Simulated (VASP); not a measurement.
# Mn2Te2S (P1) in VASP: single point with r2SCAN

Aim: the single point of Mn2Te2S with r2SCAN.

Program: VASP 6.6.1. These are calculated values, not measurements. Logs are shortened: lines on timing, memory, paths and dates and some standing lists are left out, and cuts for length are marked.

## 1. The cell of the first run

The typed cell holds 5 atoms: a = 3.803 Å, b = 3.809 Å, c = 9.802 Å, α = 80.17°, β = 99.97°, γ = 118.06°.

## 2. Single point, r2SCAN

The input, POSCAR:

```
Mn2Te2S
1.0
    3.8022890000      0.0627360000      0.0347490000
   -1.8468140000      3.3308280000     -0.0397010000
   -1.8018850000      1.0291570000      9.5802360000
Mn Te S
2 2 1
Direct
    0.0985390000      0.8735010000      0.3235270000
    0.8877300000      0.0972260000      0.6761750000
    0.6997210000      0.2958470000      0.1507210000
    0.2995270000      0.7289690000      0.8593840000
    0.5075580000      0.5127990000      0.4964340000
```

The input, INCAR.step1:

```
SYSTEM = Mn2Te2S
PREC = Accurate ; ENCUT = 550
ISMEAR = -1 ; SIGMA = 0.1
LREAL = .FALSE. ; LASPH = .TRUE.
NELM = 120 ; NBANDS = 30
GGA = PE ; ALGO = Normal
EDIFF = 1E-5 ; LWAVE = .TRUE.
LCHARG = .FALSE. ; GGA_COMPAT = .FALSE.
```

The input, INCAR.step2:

```
SYSTEM = Mn2Te2S
PREC = Accurate ; ENCUT = 550
EDIFF = 1E-6 ; ISMEAR = -1
SIGMA = 0.1 ; LREAL = .FALSE.
LASPH = .TRUE. ; NELM = 120
ALGO = Normal ; ISIF = 2
LWAVE = .FALSE. ; LCHARG = .FALSE.
METAGGA = R2SCAN ; LMIXTAU = .TRUE.
NBANDS = 30 ; ISTART = 1
GGA_COMPAT = .FALSE.
```

The input, KPOINTS:

```
Automatic mesh
0
Gamma
  5 5 2
  0.5 0.5 0.5
```

Potentials or basis: VASP PAW PBE potentials, release 64 (Mn_pv, Te, S).

Run with:

```console
cat potpaw_PBE.64/Mn_pv/POTCAR potpaw_PBE.64/Te/POTCAR potpaw_PBE.64/S/POTCAR > POTCAR
cp INCAR.step1 INCAR
mpirun -np 1 vasp_std > vasp.out
cp INCAR.step2 INCAR
mpirun -np 1 vasp_std > vasp.out
```

OUTCAR:

```text
SYSTEM = Mn2Te2S
   PREC = Accurate
   ENCUT = 550
   EDIFF = 1E-6
   ISMEAR = -1
   LREAL = .FALSE.
   LASPH = .TRUE.
   NELM = 120
   ISIF = 2
   METAGGA = R2SCAN
   ISTART = 1

 ion  position               nearest neighbor table
   1  0.099  0.874  0.324-   3 2.69   5 2.73   5 2.74   3 2.76   5 2.86   3 2.87
   2  0.888  0.097  0.676-   5 2.75   4 2.79   4 2.81   5 2.83   5 2.85   4 2.90
   3  0.700  0.296  0.151-   1 2.69   1 2.76   1 2.87   4 3.53   4 3.56   4 3.63
   4  0.300  0.729  0.859-   2 2.79   2 2.81   2 2.90   3 3.53   3 3.56   3 3.63
   5  0.508  0.513  0.496-   1 2.73   1 2.74   2 2.75   2 2.83   2 2.85   1 2.86

  LATTYP: Found a triclinic cell.
 ALAT       =     3.8029652823
 B/A-ratio  =     1.0015258268
 C/A-ratio  =     2.5983370740
 COS(alpha) =     0.0116694644
 COS(beta)  =     0.2131195238
 COS(gamma) =     0.4704673602

  Lattice vectors:

 A1 = (  -3.8022890000,  -0.0627360000,  -0.0347490000)
 A2 = (  -1.8468140000,   3.3308280000,  -0.0397010000)
 A3 = (  -2.0004040000,  -1.0918930000,  -9.6149850000)

Analysis of symmetry for initial positions (statically):
=====================================================================
 Subroutine PRICEL returns:
 Original cell was already a primitive cell.

 Routine SETGRP: Setting up the symmetry group for a
 triclinic supercell.

 Subroutine GETGRP returns: Found  1 space group operations
 (whereof  1 operations were pure point group operations)
 out of a pool of  2 trial point group operations.

The static configuration has the point symmetry C_1 .

Analysis of symmetry for dynamics (positions and initial velocities):
=====================================================================
 Subroutine PRICEL returns:
 Original cell was already a primitive cell.

 Routine SETGRP: Setting up the symmetry group for a
 triclinic supercell.

 Subroutine GETGRP returns: Found  1 space group operations
 (whereof  1 operations were pure point group operations)
 out of a pool of  2 trial point group operations.

The dynamic configuration has the point symmetry C_1 .

 Subroutine INISYM returns: Found  1 space group operations
 (whereof  1 operations are pure point group operations),
 and found     1 'primitive' translations

----------------------------------------------------------------------------------------

                                     Primitive cell

  volume of cell :     122.7438

  direct lattice vectors                    reciprocal lattice vectors
     3.802289000  0.062736000  0.034749000     0.260306179  0.144727852  0.033411924
    -1.846814000  3.330828000 -0.039701000    -0.004605230  0.297281259 -0.032801612
    -1.801885000  1.029157000  9.580236000    -0.000963255  0.000706999  0.104124440

  length of vectors
     3.802965282  3.808767949  9.802391315     0.299702878  0.299120880  0.104131296

  position of ions in fractional coordinates (direct lattice)
     0.098539000  0.873501000  0.323527000
     0.887730000  0.097226000  0.676175000
     0.699721000  0.295847000  0.150721000
     0.299527000  0.728969000  0.859384000
     0.507558000  0.512799000  0.496434000

  ion indices of the primitive-cell ions
   primitive index   ion index
                 1           1
                 2           2
                 3           3
                 4           4
                 5           5

----------------------------------------------------------------------------------------

 KPOINTS: Automatic mesh

Automatic generation of k-mesh.
 Grid dimensions read from file:
 generate k-points for:    5    5    2

 Generating k-lattice:

  Cartesian coordinates                     Fractional coordinates (reciprocal lattice)
     0.052061236  0.028945570  0.006682385     0.200000000  0.000000000  0.000000000
    -0.000921046  0.059456252 -0.006560322    -0.000000000  0.200000000  0.000000000
    -0.000481628  0.000353499  0.052062220     0.000000000  0.000000000  0.500000000

  Length of vectors
     0.059940576  0.059824176  0.052065648

  Shift w.r.t. Gamma in fractional coordinates (k-lattice)
     0.500000000  0.500000000  0.500000000

 Subroutine IBZKPT returns following result:
 ===========================================

 Found     25 irreducible k-points:

 Following reciprocal coordinates:
            Coordinates               Weight
  0.100000  0.100000  0.250000      2.000000
  0.300000  0.100000  0.250000      2.000000
  0.500000  0.100000  0.250000      2.000000
 -0.300000  0.100000  0.250000      2.000000
 -0.100000  0.100000  0.250000      2.000000
  0.100000  0.300000  0.250000      2.000000
[... 16 lines left out ...]
  0.500000 -0.100000  0.250000      2.000000
 -0.300000 -0.100000  0.250000      2.000000
   k-points           NKPTS =     25   k-points in BZ     NKDIM =     25   number of bands    NBANDS=     30
   number of dos      NEDOS =    301   number of ions     NIONS =      5
   total plane-waves  NPLWV =  72000
   dimension x,y,z NGX =    30 NGY =   30 NGZ =   80
   dimension x,y,z NGXF=    60 NGYF=   60 NGZF=  160
   ions per type =               2   2   1
   NGX,Y,Z   is equivalent  to a cutoff of  13.11, 13.09, 13.57 a.u.
   NGXF,Y,Z  is equivalent  to a cutoff of  26.23, 26.19, 27.14 a.u.
 SYSTEM =  Mn2Te2S
   PREC   = accura    normal or accurate (medium, high low for compatibility)
   ISTART =      1    job   : 0-new  1-cont  2-samecut
   ICHARG =      0    charge: 1-file 2-atom 10-const
   ISPIN  =      1    spin polarized calculation?
   LNONCOLLINEAR =      F non collinear calculations
   LSORBIT =      F    spin-orbit coupling
   LASPH  =      T    aspherical Exc in radial PAW
   ENCUT  =  550.0 eV  40.42 Ry    6.36 a.u.   7.27  7.28 18.74*2*pi/ulx,y,z
   NELM   =    120;   NELMIN=  2; NELMDL=  0     # of ELM steps
   EDIFF  = 0.1E-05   stopping-criterion for ELM
   LREAL  =      F    real-space projection
   EDIFFG = 0.1E-04   stopping-criterion for IOM
   NSW    =      0    number of steps for IOM
   IBRION =     -1    ionic relax: 0-MD 1-quasi-New 2-CG
   NFREE  =      0    steps in history (QN), initial steepest desc. (CG)
   ISIF   =      2    stress and relaxation
   ISYM   =      2    0-nonsym 1-usesym 2-fastsym
   POTIM  = 0.5000    time-step for ionic-motion
   TEBEG  =    0.0;   TEEND  =   0.0 temperature during run
   PSTRESS=    0.0 pullay stress
   NELECT =      44.0000    total number of electrons
   NUPDOWN=      -1.0000    fix difference up-down
   EMIN   =  10.00;   EMAX   =-10.00  energy-range for DOS
   EFERMI =   0.00;   METHOD = LEGACY
   ISMEAR =    -1;   SIGMA  =   0.10  broadening in eV -4-tet -1-fermi 0-gaus
   EFERMI_NEDOS =   21; number of points for ismear=-14 and -15
   IALGO  =     38    algorithm
   IMIX   =      4    mixing-type and parameters
     AMIX     =   0.40;   BMIX     =  1.00
     AMIX_MAG =   1.60;   BMIX_MAG =  1.00
  volume/ion in A,a.u.               =      24.55       165.66
  Fermi-wavevector in a.u.,A,eV,Ry     =   1.162945  2.197647 18.401077  1.352441
  Thomas-Fermi vector in A             =   2.299500
   LORBIT       =      0    0 simple, 1 ext, 2 COOP (PROOUT), +10 PAW based schemes
   METAGGA = R2SCAN    functional components
   LHFCALC =     F    Hartree Fock is set to
   AEXX    =    0.0000 exact exchange contribution
   IVDW    =     0    specifies the selected vdW correction
   LEPSILON=     F    determine dielectric tensor
   LRPA    =     F    only Hartree local field effects (RPA)
 non-spin polarized calculation
  energy-cutoff  :      550.00
  volume of cell :      122.74
 maximum number of plane-waves:      3616
 NGX is ok and might be reduce to    30

 number of electron      44.0000007 magnetization

 Free energy of the ion-electron system (eV)
  ---------------------------------------------------
  ext. energy  EPLUGINS =         0.00000000
  ---------------------------------------------------
  free energy    TOTEN  =       -84.67684844 eV

  energy without entropy =      -84.20038166  energy(sigma->0) =      -84.43861505

 E-fermi :   5.1793     XC(G=0): -10.3537

 val. band max:        5.1721464120   @ k =   0.5000  -0.3000   0.2500
 cond. band min:       5.1894926251   @ k =  -0.3000   0.5000   0.2500
 fundamental gap:      0.0173462131
 Fermi energy:         5.1793011241

 k-point     1 :       0.1000    0.1000    0.2500
  band No.  band energies     occupation
      1     -44.3362      2.00000
      2     -44.3119      2.00000
      3     -44.2628      2.00000
      4     -44.2450      2.00000
      5     -44.2282      2.00000
      6     -44.2146      2.00000
[... 22 lines left out ...]
     29      10.2671      0.00000
     30      11.2852      0.00000

 k-point     2 :       0.3000    0.1000    0.2500
  band No.  band energies     occupation
      1     -44.3367      2.00000
      2     -44.3121      2.00000
      3     -44.2632      2.00000
      4     -44.2463      2.00000
      5     -44.2298      2.00000
      6     -44.2151      2.00000
[... 22 lines left out ...]
     29       9.1828      0.00000
     30      10.7446      0.00000

 k-point     3 :       0.5000    0.1000    0.2500
  band No.  band energies     occupation
      1     -44.3371      2.00000
      2     -44.3123      2.00000
      3     -44.2632      2.00000
      4     -44.2468      2.00000
      5     -44.2305      2.00000
      6     -44.2151      2.00000
[... 22 lines left out ...]
     29       9.0779      0.00000
     30      10.1720      0.00000

 k-point     4 :      -0.3000    0.1000    0.2500
  band No.  band energies     occupation
      1     -44.3368      2.00000
      2     -44.3122      2.00000
      3     -44.2627      2.00000
      4     -44.2459      2.00000
      5     -44.2293      2.00000
      6     -44.2145      2.00000
[... 22 lines left out ...]
     29      10.4581      0.00000
     30      10.8307      0.00000

 k-point     5 :      -0.1000    0.1000    0.2500
  band No.  band energies     occupation
      1     -44.3363      2.00000
      2     -44.3119      2.00000
      3     -44.2625      2.00000
      4     -44.2448      2.00000
      5     -44.2279      2.00000
      6     -44.2141      2.00000
[... 22 lines left out ...]
     29       9.5246      0.00000
     30      11.4347      0.00000
[... 526 lines left out ...]
     29       9.8571      0.00000
     30      11.6907      0.00000

 k-point    22 :       0.3000   -0.1000    0.2500
  band No.  band energies     occupation
      1     -44.3368      2.00000
      2     -44.3122      2.00000
      3     -44.2627      2.00000
      4     -44.2459      2.00000
      5     -44.2293      2.00000
      6     -44.2145      2.00000
[... 22 lines left out ...]
     29       9.7817      0.00000
     30      11.0823      0.00000

 k-point    23 :       0.5000   -0.1000    0.2500
  band No.  band energies     occupation
      1     -44.3371      2.00000
      2     -44.3123      2.00000
      3     -44.2632      2.00000
      4     -44.2468      2.00000
      5     -44.2305      2.00000
      6     -44.2151      2.00000
[... 22 lines left out ...]
     29       8.8560      0.00000
     30      10.2465      0.00000

 k-point    24 :      -0.3000   -0.1000    0.2500
  band No.  band energies     occupation
      1     -44.3367      2.00000
      2     -44.3121      2.00000
      3     -44.2632      2.00000
      4     -44.2463      2.00000
      5     -44.2298      2.00000
      6     -44.2151      2.00000
[... 22 lines left out ...]
     29       9.5606      0.00000
     30      10.6399      0.00000

 [... further k-points ...]
[... 5 lines left out ...]
  --------------------------------------------------------------------------------------
  -------------------------------------------------------------------------------------
  Total      -10.9392016    -11.1570863    -13.1949150     -0.5145253      0.4247455     -0.6039486
  in kB     -142.7895899   -145.6336423   -172.2334555     -6.7161083      5.5442110     -7.8833511
  external PRESSURE =    -153.5522293 kB  Pullay stress =       0.0000000 kB

 VOLUME and BASIS-vectors are now :
 -----------------------------------------------------------------------------
  energy-cutoff  :      550.00
  volume of cell :      122.74
      direct lattice vectors                 reciprocal lattice vectors
     3.802289000  0.062736000  0.034749000     0.260306179  0.144727852  0.033411924
    -1.846814000  3.330828000 -0.039701000    -0.004605230  0.297281259 -0.032801612
    -1.801885000  1.029157000  9.580236000    -0.000963255  0.000706999  0.104124440

 POSITION                                       TOTAL-FORCE (eV/Angst)
 -----------------------------------------------------------------------------------
     -1.82148      3.24862      3.06821        -0.107324     -0.094812     -0.149868
      1.97746      1.07543      6.50490        -0.027460     -0.161044      0.503418
      1.84259      1.18443      1.45651         0.168666     -0.098600      2.181788
     -1.75589      3.33130      8.21457        -0.046010     -0.002788     -2.590904
      0.08832      2.25080      4.75323         0.012128      0.357244      0.055565
 -----------------------------------------------------------------------------------
    total drift:                                0.006687     -0.002331     -0.004998

  FREE ENERGIE OF THE ION-ELECTRON SYSTEM (eV)
  ---------------------------------------------------
  free  energy   TOTEN  =       -84.6768484383 eV

  energy  without entropy=      -84.2003816588  energy(sigma->0) =      -84.43861505
```

Run time: 8.5 min. Hardware: 1 thread of Intel Xeon 8481C, shared host; peak memory 0.33 GiB.

What came out:

* Free energy: -84.6768 eV
* Pressure: -15.4 GPa
* Largest force: 2.591 eV/Å
* Band gap on the k mesh: zero (bands 22 and 23 overlap by 0.08 eV)

Forces in eV/Å, atoms in the order of the input:
```
Mn  -0.107 -0.095 -0.150
Mn  -0.027 -0.161  0.503
Te   0.169 -0.099  2.182
Te  -0.046 -0.003 -2.591
S    0.012  0.357  0.056
```

Stress tensor (GPa, compression positive):
```
-14.28  -0.67  -0.79
 -0.67 -14.56   0.55
 -0.79   0.55 -17.22
```

Caveat: the k points lie up to 0.38 Å⁻¹ apart; the PAW data sets were made with another functional, which shifts forces and pressure a little; spin-orbit coupling is left out, which moves the levels of the heavy elements; the run has no spin polarisation; semilocal functionals often make such compounds metallic where correlation or magnetic order opens a gap, which also shifts bond lengths.
